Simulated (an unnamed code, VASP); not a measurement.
**Two plane-wave programs on Rb**

```
CELL_PARAMETERS angstrom
0.00000 2.55533 2.55533
2.55533 0.00000 2.55533
2.55533 2.55533 0.00000
ATOMIC_POSITIONS crystal
Rb 0.00000 0.00000 0.00000
```

Alike in both runs: task relaxation of cell and atoms; functional PBE; k mesh 11 × 11 × 11; occupations fermi-dirac, width 0.03 eV; no spin polarisation.

|  | VASP | unnamed code |
| --- | --- | --- |
| version | VASP 6.6.1 | unnamed code |
| potentials or method | VASP PAW PBE potentials, release 64 (Rb_sv) | PAW with the unnamed code's default frozen-core files, scalar-relativistic |
| plane-wave cutoff (eV) | 600 | 420 |
| valence electrons in the cell | 9 | 9 |

|  | VASP | unnamed code | unnamed code less VASP |
| --- | --- | --- | --- |
| relaxed volume (Å³/atom) | 90.34 | 91.44 | +1.101 |
| relaxed length of the cell vector where the two differ most in proportion (Å) | 5.037 | 5.057 | +0.0204 |

Noted on VASP's run: the volume moved by over 15 %.
